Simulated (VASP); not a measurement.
# MoS2 in VASP: relaxation of the atoms with LDA

Aim: the relaxation of the atoms of MoS2 with LDA.

Program: VASP 6.6.1. These are calculated values, not measurements. Logs are shortened: lines on timing, memory, paths and dates and some standing lists are left out, and cuts for length are marked.

## Step 1: The cell of the first run

The cell holds a sheet with vacuum, 9 atoms: a = 3.192 Å, b = 3.192 Å, c = 33.424 Å, α = 90.00°, β = 90.00°, γ = 120.00°.

## Step 2: Relaxation of the atoms, LDA

INCAR

```
SYSTEM = MoS2
  PREC = Accurate
  ENCUT = 520
  EDIFF = 1E-6
  ISMEAR = 0
  SIGMA = 0.02
  LREAL = .FALSE.
  LASPH = .TRUE.
  NELM = 80
  ALGO = Normal
  ISIF = 2
  LWAVE = .FALSE.
  LCHARG = .FALSE.
  LDIPOL = .TRUE.
  IDIPOL = 3
  DIPOL = 0.5 0.5 0.500
  IBRION = 2
  NSW = 100
  EDIFFG = -0.004
  KPAR = 4
```

KPOINTS

```
regular mesh
0
G
  12 12 1
  0 0 0
```

POSCAR

```
MoS2
1.0
    3.1916000000      0.0000000000      0.0000000000
   -1.5958000000      2.7640066787      0.0000000000
    0.0000000000      0.0000000000     33.4240000000
S Mo
6 3
Direct
    0.6666666667      0.3333333333      0.2692675921
    0.6666666667      0.3333333333      0.3629128770
    0.3333333333      0.6666666667      0.4531773576
    0.3333333333      0.6666666667      0.5468226424
    0.6666666667      0.3333333333      0.6370871230
    0.6666666667      0.3333333333      0.7307324079
    0.3333333333      0.6666666667      0.3160902346
    0.6666666667      0.3333333333      0.5000000000
    0.3333333333      0.6666666667      0.6839097654
```

Potentials or basis: VASP PAW LDA potentials, release 64 (S, Mo_sv).

Run with:

```bash
$ cat potpaw_LDA.64/S/POTCAR potpaw_LDA.64/Mo_sv/POTCAR > POTCAR
$ mpirun -np 4 vasp_std > vasp.out
```

OUTCAR:

```text
SYSTEM = MoS2
   PREC = Accurate
   ENCUT = 520
   EDIFF = 1E-6
   ISMEAR = 0
   LREAL = .FALSE.
   LASPH = .TRUE.
   NELM = 80
   ISIF = 2
   IBRION = 2
   NSW = 100
   EDIFFG = -0.004

 ion  position               nearest neighbor table
   1  0.667  0.333  0.269-   7 2.42   7 2.42   7 2.42
   2  0.667  0.333  0.363-   7 2.42   7 2.42   7 2.42
   3  0.333  0.667  0.453-   8 2.42   8 2.42   8 2.42
   4  0.333  0.667  0.547-   8 2.42   8 2.42   8 2.42
   5  0.667  0.333  0.637-   9 2.42   9 2.42   9 2.42
   6  0.667  0.333  0.731-   9 2.42   9 2.42   9 2.42
   7  0.333  0.667  0.316-   2 2.42   2 2.42   2 2.42   1 2.42   1 2.42   1 2.42
   8  0.667  0.333  0.500-   3 2.42   4 2.42   3 2.42   4 2.42   3 2.42   4 2.42
   9  0.333  0.667  0.684-   5 2.42   5 2.42   5 2.42   6 2.42   6 2.42   6 2.42

  LATTYP: Found a hexagonal cell.
 ALAT       =     3.1916000000
 C/A-ratio  =    10.4724902870

  Lattice vectors:

 A1 = (   3.1916000000,   0.0000000000,   0.0000000000)
 A2 = (  -1.5958000000,   2.7640066787,   0.0000000000)
 A3 = (   0.0000000000,   0.0000000000,  33.4240000000)

Analysis of symmetry for initial positions (statically):
=====================================================================
 Subroutine PRICEL returns:
 Original cell was already a primitive cell.

 Routine SETGRP: Setting up the symmetry group for a
 hexagonal supercell.

 Subroutine GETGRP returns: Found 12 space group operations
 (whereof 12 operations were pure point group operations)
 out of a pool of 24 trial point group operations.

The static configuration has the point symmetry D_3h.

Analysis of symmetry for dynamics (positions and initial velocities):
=====================================================================
 Subroutine PRICEL returns:
 Original cell was already a primitive cell.

 Routine SETGRP: Setting up the symmetry group for a
 hexagonal supercell.

 Subroutine GETGRP returns: Found 12 space group operations
 (whereof 12 operations were pure point group operations)
 out of a pool of 24 trial point group operations.

The dynamic configuration has the point symmetry D_3h.

 Subroutine INISYM returns: Found 12 space group operations
 (whereof 12 operations are pure point group operations),
 and found     1 'primitive' translations

----------------------------------------------------------------------------------------

                                     Primitive cell

  volume of cell :     294.8533

  direct lattice vectors                    reciprocal lattice vectors
     3.191600000  0.000000000  0.000000000     0.313322471  0.180896813  0.000000000
    -1.595800000  2.764006679  0.000000000     0.000000000  0.361793627  0.000000000
     0.000000000  0.000000000 33.424000000     0.000000000  0.000000000  0.029918621

  length of vectors
     3.191600000  3.191600000 33.424000000     0.361793627  0.361793627  0.029918621

  position of ions in fractional coordinates (direct lattice)
     0.666666667  0.333333333  0.269267592
     0.666666667  0.333333333  0.362912877
     0.333333333  0.666666667  0.453177358
     0.333333333  0.666666667  0.546822642
     0.666666667  0.333333333  0.637087123
     0.666666667  0.333333333  0.730732408
     0.333333333  0.666666667  0.316090235
     0.666666667  0.333333333  0.500000000
[... 60 lines left out ...]
  0.333333  0.333333  0.000000      2.000000
   k-points           NKPTS =     19   k-points in BZ     NKDIM =     19   number of bands    NBANDS=     46
   number of dos      NEDOS =    301   number of ions     NIONS =      9
   total plane-waves  NPLWV = 144000
   dimension x,y,z NGX =    24 NGY =   24 NGZ =  250
   dimension x,y,z NGXF=    48 NGYF=   48 NGZF=  500
   ions per type =               6   3
   NGX,Y,Z   is equivalent  to a cutoff of  12.50, 12.50, 12.43 a.u.
   NGXF,Y,Z  is equivalent  to a cutoff of  25.00, 25.00, 24.87 a.u.
 SYSTEM =  MoS2
   PREC   = accura    normal or accurate (medium, high low for compatibility)
   ISTART =      0    job   : 0-new  1-cont  2-samecut
   ICHARG =      2    charge: 1-file 2-atom 10-const
   ISPIN  =      1    spin polarized calculation?
   LNONCOLLINEAR =      F non collinear calculations
   LSORBIT =      F    spin-orbit coupling
   LASPH  =      T    aspherical Exc in radial PAW
   ENCUT  =  520.0 eV  38.22 Ry    6.18 a.u.   5.93  5.93 62.15*2*pi/ulx,y,z
   NELM   =     80;   NELMIN=  2; NELMDL= -5     # of ELM steps
   EDIFF  = 0.1E-05   stopping-criterion for ELM
   LREAL  =      F    real-space projection
   EDIFFG = -.4E-02   stopping-criterion for IOM
   NSW    =    100    number of steps for IOM
   IBRION =      2    ionic relax: 0-MD 1-quasi-New 2-CG
   NFREE  =      1    steps in history (QN), initial steepest desc. (CG)
   ISIF   =      2    stress and relaxation
   ISYM   =      2    0-nonsym 1-usesym 2-fastsym
   POTIM  = 0.5000    time-step for ionic-motion
   TEBEG  =    0.0;   TEEND  =   0.0 temperature during run
   PSTRESS=    0.0 pullay stress
   NELECT =      78.0000    total number of electrons
   NUPDOWN=      -1.0000    fix difference up-down
   EMIN   =  10.00;   EMAX   =-10.00  energy-range for DOS
   EFERMI =   0.00;   METHOD = LEGACY
   ISMEAR =     0;   SIGMA  =   0.02  broadening in eV -4-tet -1-fermi 0-gaus
   EFERMI_NEDOS =   21; number of points for ismear=-14 and -15
   IALGO  =     38    algorithm
   IMIX   =      4    mixing-type and parameters
     AMIX     =   0.40;   BMIX     =  1.00
     AMIX_MAG =   1.60;   BMIX_MAG =  1.00
  volume/ion in A,a.u.               =      32.76       221.09
  Fermi-wavevector in a.u.,A,eV,Ry     =   1.050923  1.985957 15.026817  1.104440
  Thomas-Fermi vector in A             =   2.185946
   LORBIT       =      0    0 simple, 1 ext, 2 COOP (PROOUT), +10 PAW based schemes
   GGA     = CA    functional components
   LHFCALC =     F    Hartree Fock is set to
   AEXX    =    0.0000 exact exchange contribution
   IVDW    =     0    specifies the selected vdW correction
   LEPSILON=     F    determine dielectric tensor
   LRPA    =     F    only Hartree local field effects (RPA)
 conjugate gradient relaxation of ions
 non-spin polarized calculation
 Gauss-broadening in eV      SIGMA  =   0.02
  energy-cutoff  :      520.00
  volume of cell :      294.85
 maximum number of plane-waves:      7998
 NGX is ok and might be reduce to    24

--------------------------------------- Ionic step        1  -------------------------------------------

 number of electron      78.0000004 magnetization

 Free energy of the ion-electron system (eV)
  ---------------------------------------------------
  ext. energy  EPLUGINS =         0.00000000
  ---------------------------------------------------
  free energy    TOTEN  =       -73.12169482 eV

  energy without entropy =      -73.12169482  energy(sigma->0) =      -73.12169482

------------------------ aborting loop because EDIFF is reached ----------------------------------------

  FORCE on cell =-STRESS in cart. coord.  units (eV):
  Direction    XX          YY          ZZ          XY          YZ          ZX
  --------------------------------------------------------------------------------------
  -------------------------------------------------------------------------------------
  Total       -8.0855271     -8.0855271     -6.4605275      0.0000000     -0.0000000      0.0000000
  in kB      -43.9352346    -43.9352346    -35.1052926      0.0000000     -0.0000000      0.0000000
  external PRESSURE =     -40.9919206 kB  Pullay stress =       0.0000000 kB
[... 110 lines left out ...]
  FREE ENERGIE OF THE ION-ELECTRON SYSTEM (eV)
  ---------------------------------------------------
  free  energy   TOTEN  =       -73.1842169034 eV

  energy  without entropy=      -73.1842169034  energy(sigma->0) =      -73.18421690

[... ionic steps 4 to 34 ...]

--------------------------------------- Ionic step       35  -------------------------------------------

 number of electron      77.9999998 magnetization

------------------------ aborting loop because EDIFF is reached ----------------------------------------
[... 38 lines left out ...]
--------------------------------------- Ionic step       36  -------------------------------------------

 number of electron      77.9999998 magnetization

 dipolmoment           0.000000      0.000000      0.000000 electrons x Angstroem

------------------------ aborting loop because EDIFF is reached ----------------------------------------

  FORCE on cell =-STRESS in cart. coord.  units (eV):
  Direction    XX          YY          ZZ          XY          YZ          ZX
  --------------------------------------------------------------------------------------
  -------------------------------------------------------------------------------------
  Total       -6.0478025     -6.0478025     -0.0915152      0.0000000      0.0000000      0.0000000
  in kB      -32.8626223    -32.8626223     -0.4972765      0.0000000      0.0000000      0.0000000
  external PRESSURE =     -22.0741737 kB  Pullay stress =       0.0000000 kB
[... 30 lines left out ...]
--------------------------------------- Ionic step       37  -------------------------------------------

 number of electron      77.9999998 magnetization

 dipolmoment           0.000000      0.000000     -0.000000 electrons x Angstroem

 Free energy of the ion-electron system (eV)
  ---------------------------------------------------
  ext. energy  EPLUGINS =         0.00000000
  ---------------------------------------------------
  free energy    TOTEN  =       -73.19466949 eV

  energy without entropy =      -73.19466949  energy(sigma->0) =      -73.19466949

 E-fermi :   1.8182     XC(G=0):  -6.3391

 val. band max:        1.6377656143   @ k =   0.0000   0.0000   0.0000
 cond. band min:       2.3563674858   @ k =   0.3333   0.3333   0.0000
 fundamental gap:      0.7186018715
 Fermi energy:         1.8181745494

 k-point     1 :       0.0000    0.0000    0.0000
  band No.  band energies     occupation
      1     -59.6751      2.00000
      2     -59.6719      2.00000
      3     -59.6719      2.00000
      4     -34.0180      2.00000
      5     -34.0159      2.00000
      6     -34.0159      2.00000
[... 920 lines left out ...]
     45       4.3575      0.00000
     46       4.3907      0.00000

------------------------ aborting loop because EDIFF is reached ----------------------------------------

 vacuum level on the upper side and lower side of the slab       (xc-potential included)        -0.056        -0.056

  FORCE on cell =-STRESS in cart. coord.  units (eV):
  Direction    XX          YY          ZZ          XY          YZ          ZX
  --------------------------------------------------------------------------------------
  -------------------------------------------------------------------------------------
  Total       -6.0436946     -6.0436946     -0.0801648      0.0000000     -0.0000000      0.0000000
  in kB      -32.8403008    -32.8403008     -0.4356006      0.0000000     -0.0000000      0.0000000
  external PRESSURE =     -22.0387341 kB  Pullay stress =       0.0000000 kB
[... 24 lines left out ...]
  FREE ENERGIE OF THE ION-ELECTRON SYSTEM (eV)
  ---------------------------------------------------
  free  energy   TOTEN  =       -73.1946694866 eV

  energy  without entropy=      -73.1946694866  energy(sigma->0) =      -73.19466949

 reached required accuracy - stopping structural energy minimisation

 vacuum level on the upper side and lower side of the slab         6.975         6.975
```

Wall time 33 min (4 MPI ranks of AMD EPYC 7R43 (Zen 3), shared host); peak memory 0.47 GiB.

Results:

* Free energy: -73.1947 eV
* Energy gained by relaxing: 8.1 meV/atom
* Ionic steps: 37
* Largest force after relaxing: 0.003 eV/Å
* Band gap on the k mesh: 0.72 eV (least direct gap 1.55 eV)

Forces in eV/Å, atoms in the order of the input:
```
S    0.000  0.000  0.000
S    0.000  0.000 -0.003
S    0.000  0.000  0.003
S    0.000  0.000 -0.003
S    0.000  0.000  0.003
S    0.000  0.000  0.000
Mo   0.000  0.000  0.001
Mo   0.000  0.000  0.000
Mo   0.000  0.000 -0.001
```

Step by step:
| step | energy change (eV) | largest force (eV/Å) | pressure (GPa) |
| --- | --- | --- | --- |
| 1 | 0.0000 | 0.6721 | -4.10 |
| 2 | -0.0619 | 0.0828 | -2.56 |
| 3 | -0.0625 | 0.0958 | -2.39 |
| 4 | -0.0625 | 0.0763 | -2.37 |
| 5 | -0.0628 | 0.0246 | -2.38 |
| 6 | -0.0629 | 0.0242 | -2.38 |
| 7 | -0.0632 | 0.0252 | -2.37 |
| 8 | -0.0638 | 0.0266 | -2.36 |
| 9 | -0.0650 | 0.0288 | -2.35 |
| 10 | -0.0672 | 0.0336 | -2.32 |
| 11 | -0.0706 | 0.0416 | -2.25 |
| 12 | -0.0726 | 0.0591 | -2.10 |
| 13 | -0.0724 | 0.0836 | -2.17 |
| 14 | -0.0727 | 0.0196 | -2.13 |
| 15 | -0.0727 | 0.0140 | -2.17 |
| 16 | -0.0727 | 0.0148 | -2.17 |
| 17 | -0.0728 | 0.0131 | -2.18 |
| 18 | -0.0728 | 0.0066 | -2.18 |
| 19 | -0.0728 | 0.0058 | -2.18 |
| 20 | -0.0728 | 0.0068 | -2.17 |
| 21 | -0.0728 | 0.0149 | -2.15 |
| 22 | -0.0728 | 0.0141 | -2.15 |
| 23 | -0.0728 | 0.0132 | -2.15 |
| 24 | -0.0728 | 0.0106 | -2.15 |
| 25 | -0.0728 | 0.0125 | -2.16 |
| 26 | -0.0728 | 0.0301 | -2.16 |
| 27 | -0.0728 | 0.0311 | -2.16 |
| 28 | -0.0728 | 0.0308 | -2.17 |
| 29 | -0.0729 | 0.0293 | -2.17 |
| 30 | -0.0729 | 0.0283 | -2.18 |
| 31 | -0.0729 | 0.0279 | -2.21 |
| 32 | -0.0730 | 0.0084 | -2.21 |
| 33 | -0.0730 | 0.0052 | -2.21 |
| 34 | -0.0730 | 0.0059 | -2.21 |
| 35 | -0.0730 | 0.0055 | -2.21 |
| 36 | -0.0730 | 0.0051 | -2.21 |
| 37 | -0.0730 | 0.0031 | -2.20 |

Final structure:
```yaml
crystal:
  lattice:
    - [3.19160, 0.00000, 0.00000]
    - [-1.59580, 2.76401, 0.00000]
    - [0.00000, 0.00000, 33.42400]
  atoms:
    - { symbol: S, position: [0.66667, 0.33333, 0.27532] }
    - { symbol: S, position: [0.66667, 0.33333, 0.36688] }
    - { symbol: S, position: [0.33333, 0.66667, 0.45418] }
    - { symbol: S, position: [0.33333, 0.66667, 0.54582] }
    - { symbol: S, position: [0.66667, 0.33333, 0.63312] }
    - { symbol: S, position: [0.66667, 0.33333, 0.72468] }
    - { symbol: Mo, position: [0.33333, 0.66667, 0.32105] }
    - { symbol: Mo, position: [0.66667, 0.33333, 0.50000] }
    - { symbol: Mo, position: [0.33333, 0.66667, 0.67895] }
```
